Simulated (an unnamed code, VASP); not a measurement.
## One calculation of Bi, two programs

```
CELL_PARAMETERS angstrom
5.63356 0.00000 0.00000
-2.81678 4.87881 0.00000
0.00000 0.00000 3.49281
ATOMIC_POSITIONS crystal
Bi 0.00000 0.00000 0.00000
Bi 0.33333 0.66667 0.50000
Bi 0.66667 0.33333 0.50000
```

Alike in both runs: task relaxation of cell and atoms; functional PBE; k mesh 7 × 7 × 10; occupations fermi-dirac, width 0.1 eV; no spin polarisation.

|  | VASP | unnamed code |
| --- | --- | --- |
| version | VASP 6.6.1 | unnamed code |
| potentials or method | VASP PAW PBE potentials, release 64 (Bi_d) | PAW with the unnamed code's default frozen-core files, scalar-relativistic |
| plane-wave cutoff (eV) | 500 | 420 |
| valence electrons in the cell | 45 | 45 |

```csv
,VASP,unnamed code,unnamed code less VASP
relaxed volume (Å³/atom),32.03,32.08,+0.048
relaxed length of the cell vector where the two differ most in proportion (Å),5.720,5.724,+0.0041
```

Neither program's run includes spin-orbit coupling.

Run times:

|  | VASP | unnamed code |
| --- | --- | --- |
| wall time | not given | 27 s |
| run on | 1 core | 1 thread |
| processor | virtual AMD Turin | Arm Neoverse V1 |
| launch command | `mpirun -np 1 vasp_std > vasp.out` | `dft run input.yaml --threads 1 --pin off --max-ram 3072MiB --backend cpu --events-out ev --progress --plain --runs-dir out` |

Each time is that of a single run on a shared host, so it is rough. The unnamed code's time covers its whole relaxation, of 5 steps. The unnamed code was a development build. These times show the scale of the cost.
